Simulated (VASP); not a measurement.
# Zr3H in VASP: notebook

Runs on Zr3H. Level: PBE. Tasks: single point.

All numbers are computed with VASP 6.6.1; they aren't measurements. Logs are shortened: lines on timing, memory, paths and dates and some standing lists are left out, and cuts for length are marked.

**1. The cell of the first run**

The structure is cubic, space group Pm-3m (No. 221). Conventional cell: a = 4.221 Å, b = 4.221 Å, c = 4.221 Å, α = 90.00°, β = 90.00°, γ = 90.00°. Within 3.9 Å of Zr (site symmetry 4/mmm) lie 8 Zr at 2.98 Å and 4 H at 2.98 Å. H (site symmetry m-3m) has 12 Zr at 2.98 Å within 3.9 Å.

The cell was generated, and may not be a known phase.

**2. Single point, PBE**

INCAR reads:

```
ALGO = Normal
EDIFF = 1E-6
ENCUT = 500
GGA = PE
GGA_COMPAT = False
ISIF = 2
ISMEAR = 0
LASPH = True
LCHARG = True
LELF = True
LREAL = False
LVHAR = True
LWAVE = False
NBANDS = 26
NELM = 120
PREC = Accurate
SIGMA = 0.2
```

KPOINTS reads:

```
k-points
0
Gamma
  5 5 5
```

POSCAR reads:

```
Zr3H
1.0
    4.2214020358      0.0000000000      0.0000000000
    0.0000000000      4.2214020358      0.0000000000
    0.0000000000      0.0000000000      4.2214020358
Zr H
3 1
Direct
    0.0000000000      0.5000000000      0.5000000000
    0.5000000000      0.0000000000      0.5000000000
    0.5000000000      0.5000000000      0.0000000000
    0.0000000000      0.0000000000      0.0000000000
```

Potentials or basis: VASP PAW PBE potentials, release 64 (Zr_sv, H).

The run is started by

```bash
$ cat potpaw_PBE.64/Zr_sv/POTCAR potpaw_PBE.64/H/POTCAR > POTCAR
$ mpirun -np 1 vasp_std > vasp.out
```

OUTCAR:

```text
EDIFF = 1E-6
   ENCUT = 500
   GGA = PE
   ISIF = 2
   ISMEAR = 0
   LASPH = True
   LREAL = False
   NELM = 120
   PREC = Accurate

 ion  position               nearest neighbor table
   1  0.000  0.500  0.500-   2 2.98   3 2.98   3 2.98   2 2.98   2 2.98   3 2.98   3 2.98   2 2.98

   2  0.500  0.000  0.500-   1 2.98   3 2.98   3 2.98   1 2.98   3 2.98   3 2.98   1 2.98   1 2.98

   3  0.500  0.500  0.000-   1 2.98   2 2.98   1 2.98   2 2.98   2 2.98   2 2.98   1 2.98   1 2.98

   4  0.000  0.000  0.000-

  LATTYP: Found a simple cubic cell.
 ALAT       =     4.2214020358

  Lattice vectors:

 A1 = (   4.2214020358,   0.0000000000,   0.0000000000)
 A2 = (   0.0000000000,   4.2214020358,   0.0000000000)
 A3 = (   0.0000000000,   0.0000000000,   4.2214020358)

Analysis of symmetry for initial positions (statically):
=====================================================================
 Subroutine PRICEL returns:
 Original cell was already a primitive cell.

 Routine SETGRP: Setting up the symmetry group for a
 simple cubic supercell.

 Subroutine GETGRP returns: Found 48 space group operations
 (whereof 48 operations were pure point group operations)
 out of a pool of 48 trial point group operations.

The static configuration has the point symmetry O_h .

Analysis of symmetry for dynamics (positions and initial velocities):
=====================================================================
 Subroutine PRICEL returns:
 Original cell was already a primitive cell.

 Routine SETGRP: Setting up the symmetry group for a
 simple cubic supercell.

 Subroutine GETGRP returns: Found 48 space group operations
 (whereof 48 operations were pure point group operations)
 out of a pool of 48 trial point group operations.

The dynamic configuration has the point symmetry O_h .

 Subroutine INISYM returns: Found 48 space group operations
 (whereof 48 operations are pure point group operations),
 and found     1 'primitive' translations

----------------------------------------------------------------------------------------

                                     Primitive cell

  volume of cell :      75.2264

  direct lattice vectors                    reciprocal lattice vectors
     4.221402036  0.000000000  0.000000000     0.236888122  0.000000000  0.000000000
     0.000000000  4.221402036  0.000000000     0.000000000  0.236888122  0.000000000
     0.000000000  0.000000000  4.221402036     0.000000000  0.000000000  0.236888122

  length of vectors
     4.221402036  4.221402036  4.221402036     0.236888122  0.236888122  0.236888122

  position of ions in fractional coordinates (direct lattice)
     0.000000000  0.500000000  0.500000000
     0.500000000  0.000000000  0.500000000
     0.500000000  0.500000000  0.000000000
     0.000000000  0.000000000  0.000000000

  ion indices of the primitive-cell ions
   primitive index   ion index
                 1           1
                 2           2
                 3           3
                 4           4

----------------------------------------------------------------------------------------

 KPOINTS: k-points

Automatic generation of k-mesh.
 Grid dimensions read from file:
 generate k-points for:    5    5    5

 Generating k-lattice:

  Cartesian coordinates                     Fractional coordinates (reciprocal lattice)
     0.047377624  0.000000000  0.000000000     0.200000000  0.000000000  0.000000000
     0.000000000  0.047377624  0.000000000     0.000000000  0.200000000  0.000000000
     0.000000000  0.000000000  0.047377624     0.000000000  0.000000000  0.200000000

  Length of vectors
     0.047377624  0.047377624  0.047377624

  Shift w.r.t. Gamma in fractional coordinates (k-lattice)
     0.000000000  0.000000000  0.000000000

 Subroutine IBZKPT returns following result:
 ===========================================

 Found     10 irreducible k-points:

 Following reciprocal coordinates:
            Coordinates               Weight
  0.000000  0.000000  0.000000      1.000000
  0.200000  0.000000  0.000000      6.000000
  0.400000  0.000000  0.000000      6.000000
  0.200000  0.200000  0.000000     12.000000
  0.400000  0.200000  0.000000     24.000000
  0.400000  0.400000  0.000000     12.000000
  0.200000  0.200000  0.200000      8.000000
  0.400000  0.200000  0.200000     24.000000
  0.400000  0.400000  0.200000     24.000000
  0.400000  0.400000  0.400000      8.000000
   k-points           NKPTS =     10   k-points in BZ     NKDIM =     10   number of bands    NBANDS=     26
   number of dos      NEDOS =    301   number of ions     NIONS =      4
   total plane-waves  NPLWV =  32768
   dimension x,y,z NGX =    32 NGY =   32 NGZ =   32
   dimension x,y,z NGXF=    64 NGYF=   64 NGZF=   64
   ions per type =               3   1
   NGX,Y,Z   is equivalent  to a cutoff of  12.60, 12.60, 12.60 a.u.
   NGXF,Y,Z  is equivalent  to a cutoff of  25.20, 25.20, 25.20 a.u.
 SYSTEM =  unknown system
   PREC   = accura    normal or accurate (medium, high low for compatibility)
   ISTART =      0    job   : 0-new  1-cont  2-samecut
   ICHARG =      2    charge: 1-file 2-atom 10-const
   ISPIN  =      1    spin polarized calculation?
   LNONCOLLINEAR =      F non collinear calculations
   LSORBIT =      F    spin-orbit coupling
   LASPH  =      T    aspherical Exc in radial PAW
   ENCUT  =  500.0 eV  36.75 Ry    6.06 a.u.   7.70  7.70  7.70*2*pi/ulx,y,z
   NELM   =    120;   NELMIN=  2; NELMDL= -5     # of ELM steps
   EDIFF  = 0.1E-05   stopping-criterion for ELM
   LREAL  =      F    real-space projection
   EDIFFG = 0.1E-04   stopping-criterion for IOM
   NSW    =      0    number of steps for IOM
   IBRION =     -1    ionic relax: 0-MD 1-quasi-New 2-CG
   NFREE  =      0    steps in history (QN), initial steepest desc. (CG)
   ISIF   =      2    stress and relaxation
   ISYM   =      2    0-nonsym 1-usesym 2-fastsym
   POTIM  = 0.5000    time-step for ionic-motion
   TEBEG  =    0.0;   TEEND  =   0.0 temperature during run
   PSTRESS=    0.0 pullay stress
   NELECT =      37.0000    total number of electrons
   NUPDOWN=      -1.0000    fix difference up-down
   EMIN   =  10.00;   EMAX   =-10.00  energy-range for DOS
   EFERMI =   0.00;   METHOD = LEGACY
   ISMEAR =     0;   SIGMA  =   0.20  broadening in eV -4-tet -1-fermi 0-gaus
   EFERMI_NEDOS =   21; number of points for ismear=-14 and -15
   IALGO  =     38    algorithm
   IMIX   =      4    mixing-type and parameters
     AMIX     =   0.40;   BMIX     =  1.00
     AMIX_MAG =   1.60;   BMIX_MAG =  1.00
  volume/ion in A,a.u.               =      18.81       126.91
  Fermi-wavevector in a.u.,A,eV,Ry     =   1.292266  2.442029 22.721079  1.669952
  Thomas-Fermi vector in A             =   2.423985
   LORBIT       =      0    0 simple, 1 ext, 2 COOP (PROOUT), +10 PAW based schemes
   GGA     = PE    functional components
   LHFCALC =     F    Hartree Fock is set to
   AEXX    =    0.0000 exact exchange contribution
   IVDW    =     0    specifies the selected vdW correction
   LEPSILON=     F    determine dielectric tensor
   LRPA    =     F    only Hartree local field effects (RPA)
 non-spin polarized calculation
 Gauss-broadening in eV      SIGMA  =   0.20
  energy-cutoff  :      500.00
  volume of cell :       75.23
 maximum number of plane-waves:      1935
 NGX is ok and might be reduce to    32
   NGX = 15   NGY = 15   NGZ = 15

 number of electron      36.9999999 magnetization

 Free energy of the ion-electron system (eV)
  ---------------------------------------------------
  ext. energy  EPLUGINS =         0.00000000
  ---------------------------------------------------
  free energy    TOTEN  =       -26.29859706 eV

  energy without entropy =      -26.24169015  energy(sigma->0) =      -26.27014360

 E-fermi :   8.1952     XC(G=0): -10.8371

 val. band max:        8.1493972649   @ k =   0.4000   0.4000   0.2000
 cond. band min:       8.2975026509   @ k =   0.4000   0.2000   0.2000
 fundamental gap:      0.1481053860
 Fermi energy:         8.1952485684

 k-point     1 :       0.0000    0.0000    0.0000
  band No.  band energies     occupation
      1     -40.4217      2.00000
      2     -40.1014      2.00000
      3     -40.1014      2.00000
      4     -18.9436      2.00000
      5     -18.9436      2.00000
      6     -18.9436      2.00000
[... 18 lines left out ...]
     25      12.3426      0.00000
     26      12.3426      0.00000

 k-point     2 :       0.2000    0.0000    0.0000
  band No.  band energies     occupation
      1     -40.3952      2.00000
      2     -40.1286      2.00000
      3     -40.1010      2.00000
      4     -18.8826      2.00000
      5     -18.8826      2.00000
      6     -18.8490      2.00000
[... 18 lines left out ...]
     25      12.3465      0.00000
     26      12.4213      0.00000

 k-point     3 :       0.4000    0.0000    0.0000
  band No.  band energies     occupation
      1     -40.3333      2.00000
      2     -40.1915      2.00000
      3     -40.1003      2.00000
      4     -18.7532      2.00000
      5     -18.7532      2.00000
      6     -18.5926      2.00000
[... 18 lines left out ...]
     25      11.3728      0.00000
     26      11.5005      0.00000

 k-point     4 :       0.2000    0.2000    0.0000
  band No.  band energies     occupation
      1     -40.3706      2.00000
      2     -40.1384      2.00000
      3     -40.1156      2.00000
      4     -18.9235      2.00000
      5     -18.8195      2.00000
      6     -18.6886      2.00000
[... 18 lines left out ...]
     25      11.7467      0.00000
     26      11.9751      0.00000
[... 90 lines left out ...]
      1     -40.2948      2.00000
      2     -40.1914      2.00000
      3     -40.1372      2.00000
      4     -18.9755      2.00000
      5     -18.6548      2.00000
      6     -18.6274      2.00000
[... 18 lines left out ...]
     25      11.0796      0.00000
     26      11.7466      0.00000

 k-point     9 :       0.4000    0.4000    0.2000
  band No.  band energies     occupation
      1     -40.2508      2.00000
      2     -40.1969      2.00000
      3     -40.1739      2.00000
      4     -19.0628      2.00000
      5     -18.8162      2.00000
      6     -18.6391      2.00000
[... 18 lines left out ...]
     25      11.0668      0.00000
     26      11.3000      0.00000

 k-point    10 :       0.4000    0.4000    0.4000
  band No.  band energies     occupation
      1     -40.2269      2.00000
      2     -40.1960      2.00000
      3     -40.1960      2.00000
      4     -19.2585      2.00000
      5     -18.8210      2.00000
      6     -18.8122      2.00000
[... 18 lines left out ...]
     25      11.1708      0.00000
     26      11.1708      0.00000

------------------------ aborting loop because EDIFF is reached ----------------------------------------

  FORCE on cell =-STRESS in cart. coord.  units (eV):
  Direction    XX          YY          ZZ          XY          YZ          ZX
  --------------------------------------------------------------------------------------
  -------------------------------------------------------------------------------------
  Total        0.3763747      0.3763747      0.3763747     -0.0000000      0.0000000      0.0000000
  in kB        8.0160589      8.0160589      8.0160589     -0.0000000      0.0000000      0.0000000
  external PRESSURE =       8.0160589 kB  Pullay stress =       0.0000000 kB

 VOLUME and BASIS-vectors are now :
 -----------------------------------------------------------------------------
  energy-cutoff  :      500.00
  volume of cell :       75.23
      direct lattice vectors                 reciprocal lattice vectors
     4.221402036  0.000000000  0.000000000     0.236888122  0.000000000  0.000000000
     0.000000000  4.221402036  0.000000000     0.000000000  0.236888122  0.000000000
     0.000000000  0.000000000  4.221402036     0.000000000  0.000000000  0.236888122

 POSITION                                       TOTAL-FORCE (eV/Angst)
 -----------------------------------------------------------------------------------
      0.00000      2.11070      2.11070         0.000000      0.000000      0.000000
      2.11070      0.00000      2.11070         0.000000      0.000000      0.000000
      2.11070      2.11070      0.00000         0.000000      0.000000      0.000000
      0.00000      0.00000      0.00000         0.000000      0.000000      0.000000
 -----------------------------------------------------------------------------------
    total drift:                                0.000000     -0.000000     -0.000000

  FREE ENERGIE OF THE ION-ELECTRON SYSTEM (eV)
  ---------------------------------------------------
  free  energy   TOTEN  =       -26.2985970625 eV

  energy  without entropy=      -26.2416901468  energy(sigma->0) =      -26.27014360
```

Wall time 18 s (1 thread of Intel Xeon (Emerald Rapids), shared host); peak memory 0.17 GiB.

Results:

```
Free energy            : -26.2986 eV
Pressure               : 0.8 GPa
Band gap on the k mesh : zero (an odd number of electrons rules out a gap without spin polarisation)
```

Levels at points of the mesh, in eV from the Fermi level:
| k point | band 15 | band 16 | band 17 | band 18 | band 19 | band 20 | band 21 | band 22 | band 23 | band 24 |
| --- | --- | --- | --- | --- | --- | --- | --- | --- | --- | --- |
| (0.00, 0.00, 0.00) | -1.81 | -1.81 | -1.78 | -1.78 | -1.78 | 2.40 | 3.04 | 3.04 | 3.04 | 4.15 |

**3. Single point, PBE**

This run uses another cell than the first one, of 18.99 Å³/atom.

INCAR reads:

```
  PREC = Accurate
  ENCUT = 500
  EDIFF = 1E-6
  ISMEAR = 0
  SIGMA = 0.2
  LREAL = F
  LASPH = T
  NELM = 120
  ALGO = Normal
  ISIF = 2
  LWAVE = F
  LCHARG = F
  GGA = PE
  NBANDS = 26
  GGA_COMPAT = F
```

KPOINTS reads:

```
regular mesh
0
Gamma
  5 5 5
```

POSCAR reads:

```
Zr3H
1.0
    2.9759727426      1.7181786640      2.4756965613
   -2.9759727426      1.7181786640      2.4756965613
    0.0000000000     -3.4363573281      2.4756965613
Zr H
3 1
Direct
    0.0000000000      0.0000000000      0.5000000000
    0.5000000000      0.0000000000      0.0000000000
    0.0000000000      0.5000000000      0.0000000000
    0.5000000000      0.5000000000      0.5000000000
```

Potentials or basis: VASP PAW PBE potentials, release 64 (Zr_sv, H).

The run is started by

```bash
$ cat potpaw_PBE.64/Zr_sv/POTCAR potpaw_PBE.64/H/POTCAR > POTCAR
$ mpirun -np 1 vasp_std > vasp.out
```

Wall time 22 s (1 thread of Intel Xeon 8481C, shared host); peak memory 0.18 GiB.

It converged, with:

| Item | Value |
| --- | --- |
| Free energy | -26.2982 eV |
| Pressure | 0.1 GPa |
| Band gap on the k mesh | zero (an odd number of electrons rules out a gap without spin polarisation) |

Stress tensor (GPa, compression positive):
```
 0.40  0.00  0.00
 0.00  0.40  0.00
 0.00  0.00 -0.52
```

Levels at points of the mesh, in eV from the Fermi level:
| k point | band 15 | band 16 | band 17 | band 18 | band 19 | band 20 | band 21 | band 22 | band 23 | band 24 |
| --- | --- | --- | --- | --- | --- | --- | --- | --- | --- | --- |
| (0.00, 0.00, 0.00) | -1.82 | -1.78 | -1.78 | -1.72 | -1.72 | 2.34 | 2.88 | 3.10 | 3.10 | 4.09 |

The gap in the log of VASP goes by the Fermi energy; the results here count the filled bands.